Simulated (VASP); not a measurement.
# Zn16Se15S (a cell with a defect) in VASP: single point with PBE

Aim: the single point of Zn16Se15S (a cell with a defect) with PBE.

Everything below comes from runs of VASP 6.6.1. Logs are shortened: lines on timing, memory, paths and dates and some standing lists are left out, and cuts for length are marked.

## 1. The cell of the first run

The cell holds a defect, 32 atoms: a = 9.812 Å, b = 9.812 Å, c = 9.812 Å, α = 109.47°, β = 109.47°, γ = 109.47°.

## 2. Single point, PBE

INCAR reads:

```
  ALGO = Normal
  EDIFF = 1E-6
  ENCUT = 400
  GGA = PE
  GGA_COMPAT = False
  ISIF = 2
  ISMEAR = -1
  LASPH = True
  LCHARG = False
  LREAL = Auto
  LWAVE = False
  NBANDS = 166
  NELM = 120
  PREC = Accurate
  SIGMA = 0.01
```

KPOINTS reads:

```
Automatic mesh
0
Gamma
  2 2 2
  0.5 0.5 0.5
```

POSCAR reads:

```
Zn16Se15S
1.0
   -5.6648850000      5.6648850000     -5.6648850000
    5.6648850000      5.6648850000      5.6648850000
    5.6648850000     -5.6648850000     -5.6648850000
Zn Se S
16 15 1
Direct
   -0.0000439237     -0.0006504080     -0.0004026024
    0.0008316002      0.2505609884      0.7495823293
    0.0007704870      0.5001919811      0.5001413723
   -0.0005440753      0.7499103977      0.2487462548
    0.2516054234      0.0019473043      0.7519635600
    0.2593079952      0.2507186513      0.5002827063
    0.2513081455      0.5023019275      0.2513091199
    0.2492036000      0.7497941285     -0.0002339351
    0.5004010916      0.0098178674      0.5003725415
    0.5000700775      0.2506183361      0.2590915438
    0.5005584658      0.5000774729      0.0010200337
    0.5003035390      0.7512503979      0.7495835362
    0.7518472561      0.0013435847      0.2511165932
    0.7500309504      0.2505259971      0.0012312493
    0.7415295962      0.4917071525      0.7413050306
    0.7500684493      0.7512978527      0.5004617087
    0.0031014875      0.0022957344      0.2518479545
    0.0007201898      0.2507930855      0.0005406377
   -0.0021954547      0.4996118307      0.7492070905
    0.0008193786      0.7510627387      0.5004795508
    0.2520358601      0.0020502865      0.0028280914
    0.2514479992      0.2508820746      0.7487666974
    0.2513007644      0.4990847163      0.5003539185
    0.2520050485      0.7534604843      0.2520713310
    0.5006130611      0.0018076066      0.7488134589
    0.5005098723      0.4992150042      0.2514229962
    0.5004928745      0.7506934859      0.0003496876
    0.7486796886      0.0015757146      0.5002959458
    0.7486254899      0.2505964703      0.2514283055
    0.7492980724      0.4993762719     -0.0024235420
    0.7493793169      0.7480130539      0.7493353944
    0.5003308092      0.2507733570      0.5002763141
```

Potentials or basis: VASP PAW PBE potentials, release 64 (Zn, Se, S).

Launch:

```sh
> cat potpaw_PBE.64/Zn/POTCAR potpaw_PBE.64/Se/POTCAR potpaw_PBE.64/S/POTCAR > POTCAR
> mpirun -np 1 vasp_std > vasp.out
```

OUTCAR:

```text
EDIFF = 1E-6
   ENCUT = 400
   GGA = PE
   ISIF = 2
   ISMEAR = -1
   LASPH = True
   LREAL = Auto
   NELM = 120
   PREC = Accurate

 ion  position               nearest neighbor table
   1  1.000  0.999  1.000-  21 2.45  17 2.46  31 2.46  18 2.46
   2  0.001  0.251  0.750-  28 2.45  19 2.45  22 2.46  18 2.46
   3  0.001  0.500  0.500-  29 2.45  19 2.46  20 2.46  23 2.46
   4  0.999  0.750  0.249-  17 2.45  24 2.46  30 2.46  20 2.46
   5  0.252  0.002  0.752-  22 2.45  25 2.45  21 2.46  20 2.46
   6  0.259  0.251  0.500-  32 2.36  23 2.46  17 2.46  22 2.46
[... 24 lines left out ...]
  31  0.749  0.748  0.749-  16 2.46  12 2.46   1 2.46  15 2.46
  32  0.500  0.251  0.500-   6 2.36   9 2.36  10 2.37  15 2.37

  LATTYP: Found a body centered cubic cell.
 ALAT       =    11.3297700000

  Lattice vectors:

 A1 = (  -5.6648850000,   5.6648850000,  -5.6648850000)
 A2 = (   5.6648850000,   5.6648850000,   5.6648850000)
 A3 = (   5.6648850000,  -5.6648850000,  -5.6648850000)

Analysis of symmetry for initial positions (statically):
=====================================================================
 Subroutine PRICEL returns:
 Original cell was already a primitive cell.

 Routine SETGRP: Setting up the symmetry group for a
 body centered cubic supercell.

 Subroutine GETGRP returns: Found  1 space group operations
 (whereof  1 operations were pure point group operations)
 out of a pool of 48 trial point group operations.

The static configuration has the point symmetry C_1 .

Analysis of symmetry for dynamics (positions and initial velocities):
=====================================================================
 Subroutine PRICEL returns:
 Original cell was already a primitive cell.

 Routine SETGRP: Setting up the symmetry group for a
 body centered cubic supercell.

 Subroutine GETGRP returns: Found  1 space group operations
 (whereof  1 operations were pure point group operations)
 out of a pool of 48 trial point group operations.

The dynamic configuration has the point symmetry C_1 .

 Subroutine INISYM returns: Found  1 space group operations
 (whereof  1 operations are pure point group operations),
 and found     1 'primitive' translations

----------------------------------------------------------------------------------------

                                     Primitive cell

  volume of cell :     727.1655

  direct lattice vectors                    reciprocal lattice vectors
    -5.664885000  5.664885000 -5.664885000     0.000000000  0.088263045 -0.088263045
     5.664885000  5.664885000  5.664885000     0.088263045  0.088263045  0.000000000
     5.664885000 -5.664885000 -5.664885000     0.088263045  0.000000000 -0.088263045

  length of vectors
     9.811868639  9.811868639  9.811868639     0.124822795  0.124822795  0.124822795

  position of ions in fractional coordinates (direct lattice)
     0.999956076  0.999349592  0.999597398
     0.000831600  0.250560988  0.749582329
     0.000770487  0.500191981  0.500141372
     0.999455925  0.749910398  0.248746255
     0.251605423  0.001947304  0.751963560
     0.259307995  0.250718651  0.500282706
[... 24 lines left out ...]
     0.749379317  0.748013054  0.749335394
     0.500330809  0.250773357  0.500276314

  ion indices of the primitive-cell ions
   primitive index   ion index
                 1           1
                 2           2
                 3           3
                 4           4
                 5           5
                 6           6
[... 24 lines left out ...]
                31          31
                32          32

----------------------------------------------------------------------------------------

 KPOINTS: Automatic mesh

Automatic generation of k-mesh.
 Grid dimensions read from file:
 generate k-points for:    2    2    2

 Generating k-lattice:

  Cartesian coordinates                     Fractional coordinates (reciprocal lattice)
     0.000000000  0.044131523 -0.044131523     0.500000000  0.000000000  0.000000000
     0.044131523  0.044131523  0.000000000     0.000000000  0.500000000  0.000000000
     0.044131523  0.000000000 -0.044131523     0.000000000  0.000000000  0.500000000

  Length of vectors
     0.062411398  0.062411398  0.062411398

  Shift w.r.t. Gamma in fractional coordinates (k-lattice)
     0.500000000  0.500000000  0.500000000

 Subroutine IBZKPT returns following result:
 ===========================================

 Found      4 irreducible k-points:

 Following reciprocal coordinates:
            Coordinates               Weight
  0.250000  0.250000  0.250000      2.000000
 -0.250000  0.250000  0.250000      2.000000
  0.250000 -0.250000  0.250000      2.000000
  0.250000  0.250000 -0.250000      2.000000
   k-points           NKPTS =      4   k-points in BZ     NKDIM =      4   number of bands    NBANDS=    166
   number of dos      NEDOS =    301   number of ions     NIONS =     32
   total plane-waves  NPLWV = 262144
   dimension x,y,z NGX =    64 NGY =   64 NGZ =   64
   dimension x,y,z NGXF=   128 NGYF=  128 NGZF=  128
   ions per type =              16  15   1
   NGX,Y,Z   is equivalent  to a cutoff of  10.84, 10.84, 10.84 a.u.
   NGXF,Y,Z  is equivalent  to a cutoff of  21.69, 21.69, 21.69 a.u.
 SYSTEM =  unknown system
   PREC   = accura    normal or accurate (medium, high low for compatibility)
   ISTART =      0    job   : 0-new  1-cont  2-samecut
   ICHARG =      2    charge: 1-file 2-atom 10-const
   ISPIN  =      1    spin polarized calculation?
   LNONCOLLINEAR =      F non collinear calculations
   LSORBIT =      F    spin-orbit coupling
   LASPH  =      T    aspherical Exc in radial PAW
   ENCUT  =  400.0 eV  29.40 Ry    5.42 a.u.  16.00 16.00 16.00*2*pi/ulx,y,z
   NELM   =    120;   NELMIN=  2; NELMDL= -5     # of ELM steps
   EDIFF  = 0.1E-05   stopping-criterion for ELM
   LREAL  =      T    real-space projection
   EDIFFG = 0.1E-04   stopping-criterion for IOM
   NSW    =      0    number of steps for IOM
   IBRION =     -1    ionic relax: 0-MD 1-quasi-New 2-CG
   NFREE  =      0    steps in history (QN), initial steepest desc. (CG)
   ISIF   =      2    stress and relaxation
   ISYM   =      2    0-nonsym 1-usesym 2-fastsym
   POTIM  = 0.5000    time-step for ionic-motion
   TEBEG  =    0.0;   TEEND  =   0.0 temperature during run
   PSTRESS=    0.0 pullay stress
   NELECT =     288.0000    total number of electrons
   NUPDOWN=      -1.0000    fix difference up-down
   EMIN   =  10.00;   EMAX   =-10.00  energy-range for DOS
   EFERMI =   0.00;   METHOD = LEGACY
   ISMEAR =    -1;   SIGMA  =   0.01  broadening in eV -4-tet -1-fermi 0-gaus
   EFERMI_NEDOS =   21; number of points for ismear=-14 and -15
   IALGO  =     38    algorithm
   IMIX   =      4    mixing-type and parameters
     AMIX     =   0.40;   BMIX     =  1.00
     AMIX_MAG =   1.60;   BMIX_MAG =  1.00
  volume/ion in A,a.u.               =      22.72       153.35
  Fermi-wavevector in a.u.,A,eV,Ry     =   1.202249  2.271922 19.665910  1.445404
  Thomas-Fermi vector in A             =   2.338036
   LORBIT       =      0    0 simple, 1 ext, 2 COOP (PROOUT), +10 PAW based schemes
   GGA     = PE    functional components
   LHFCALC =     F    Hartree Fock is set to
   AEXX    =    0.0000 exact exchange contribution
   IVDW    =     0    specifies the selected vdW correction
   LEPSILON=     F    determine dielectric tensor
   LRPA    =     F    only Hartree local field effects (RPA)
 non-spin polarized calculation
  energy-cutoff  :      400.00
  volume of cell :      727.17
 maximum number of plane-waves:     13258
   NGX = 31   NGY = 31   NGZ = 31

 number of electron     288.0000586 magnetization

 Free energy of the ion-electron system (eV)
  ---------------------------------------------------
  ext. energy  EPLUGINS =         0.00000000
  ---------------------------------------------------
  free energy    TOTEN  =       -97.18494877 eV

  energy without entropy =      -97.18494877  energy(sigma->0) =      -97.18494877

 E-fermi :   1.4757     XC(G=0):  -9.3083

 val. band max:        1.1723542359   @ k =   0.2500   0.2500  -0.2500
 cond. band min:       4.2923892677   @ k =  -0.2500   0.2500   0.2500
 fundamental gap:      3.1200350319
 Fermi energy:         1.4756674577

 k-point     1 :       0.2500    0.2500    0.2500
  band No.  band energies     occupation
      1     -11.2920      2.00000
      2     -11.2593      2.00000
      3     -11.2588      2.00000
      4     -11.2586      2.00000
      5     -10.7852      2.00000
      6     -10.7204      2.00000
[... 148 lines left out ...]
    155       5.3942      0.00000
    156       5.3949      0.00000

 k-point     2 :      -0.2500    0.2500    0.2500
  band No.  band energies     occupation
      1     -11.4942      2.00000
      2     -11.0862      2.00000
      3     -11.0614      2.00000
      4     -11.0612      2.00000
      5     -11.0479      2.00000
      6     -10.8643      2.00000
[... 148 lines left out ...]
    155       5.6913      0.00000
    156       5.7310      0.00000

 k-point     3 :       0.2500   -0.2500    0.2500
  band No.  band energies     occupation
      1     -11.4942      2.00000
      2     -11.0859      2.00000
      3     -11.0614      2.00000
      4     -11.0610      2.00000
      5     -11.0484      2.00000
      6     -10.8643      2.00000
[... 148 lines left out ...]
    155       5.6917      0.00000
    156       5.7315      0.00000

 k-point     4 :       0.2500    0.2500   -0.2500
  band No.  band energies     occupation
      1     -11.4942      2.00000
      2     -11.0861      2.00000
      3     -11.0614      2.00000
      4     -11.0611      2.00000
      5     -11.0481      2.00000
      6     -10.8643      2.00000
[... 148 lines left out ...]
    155       5.6920      0.00000
    156       5.7313      0.00000
 [bands above 156 left out]

------------------------ aborting loop because EDIFF is reached ----------------------------------------

  FORCE on cell =-STRESS in cart. coord.  units (eV):
  Direction    XX          YY          ZZ          XY          YZ          ZX
  --------------------------------------------------------------------------------------
  -------------------------------------------------------------------------------------
  Total        7.2795246      7.2833935      7.2941708      0.0179159     -0.0019098      0.0184777
  in kB       16.0391117     16.0476362     16.0713820      0.0394744     -0.0042080      0.0407123
  external PRESSURE =      16.0527100 kB  Pullay stress =       0.0000000 kB

 VOLUME and BASIS-vectors are now :
 -----------------------------------------------------------------------------
  energy-cutoff  :      400.00
  volume of cell :      727.17
      direct lattice vectors                 reciprocal lattice vectors
    -5.664885000  5.664885000 -5.664885000     0.000000000  0.088263045 -0.088263045
     5.664885000  5.664885000  5.664885000     0.088263045  0.088263045  0.000000000
     5.664885000 -5.664885000 -5.664885000     0.088263045  0.000000000 -0.088263045

 POSITION                                       TOTAL-FORCE (eV/Angst)
 -----------------------------------------------------------------------------------
      5.65917      5.66323     -5.66604         0.004897     -0.002841      0.001525
      5.66099     -2.82219     -2.83161         0.001599     -0.004492     -0.001365
      5.66241      0.00465     -0.00408        -0.002465     -0.004287     -0.005790
     -0.00453      8.50084     -2.82277         0.001029      0.001215     -0.009339
      2.84550     -2.82344     -5.67407        -0.010383     -0.010075      0.005918
      2.78539      0.05520     -2.88270        -0.016203      0.013145     -0.016862
[... 24 lines left out ...]
      4.23716      4.23766     -4.25264        -0.004097     -0.001938      0.004967
      1.42029      1.42091     -4.24772        -0.001462     -0.000068     -0.002935
 -----------------------------------------------------------------------------------
    total drift:                                0.005469      0.008068     -0.003287

  FREE ENERGIE OF THE ION-ELECTRON SYSTEM (eV)
  ---------------------------------------------------
  free  energy   TOTEN  =       -97.1849487661 eV

  energy  without entropy=      -97.1849487661  energy(sigma->0) =      -97.18494877
```

Run time: 31 min. Hardware: 1 thread of Intel Xeon 8259CL, shared host; peak memory 0.69 GiB.

What came out:

```
Free energy            : -97.1849 eV
Pressure               : 1.6 GPa
Largest force          : 0.028 eV/Å
Band gap on the k mesh : 3.12 eV
```

Forces on the atoms (eV/Å):
```
Zn   0.005 -0.003  0.002
Zn   0.002 -0.004 -0.001
Zn  -0.002 -0.004 -0.006
Zn   0.001  0.001 -0.009
Zn  -0.010 -0.010  0.006
Zn  -0.016  0.013 -0.017
Zn  -0.008 -0.005  0.000
Zn   0.003  0.003  0.002
Zn   0.014  0.014  0.015
Zn   0.014 -0.015 -0.020
Zn  -0.001  0.000  0.006
Zn  -0.003 -0.004 -0.005
Zn   0.001 -0.005  0.007
Zn  -0.003  0.005  0.008
Zn  -0.014 -0.020  0.014
Zn  -0.002 -0.005  0.000
Se  -0.001  0.001  0.003
Se   0.006  0.011 -0.002
Se  -0.001 -0.003  0.005
Se   0.008  0.008  0.004
Se   0.002 -0.002 -0.002
Se   0.002  0.002 -0.002
Se  -0.002  0.003 -0.001
Se   0.001  0.002  0.010
Se   0.001  0.001 -0.003
Se   0.002 -0.003 -0.005
Se   0.010  0.015 -0.004
Se   0.000  0.004 -0.004
Se   0.003  0.003 -0.005
Se  -0.004 -0.001  0.000
Se  -0.004 -0.002  0.005
S   -0.001  0.000 -0.003
```

Levels at points of the mesh, in eV from the valence-band top:
```
           k point  band 140  band 141  band 142  band 143  band 144  band 145  band 146  band 147  band 148  band 149
(0.25, 0.25, 0.25)     -0.02     -0.02     -0.02     -0.02     -0.02      3.13      3.19      3.19      3.19      4.13
```
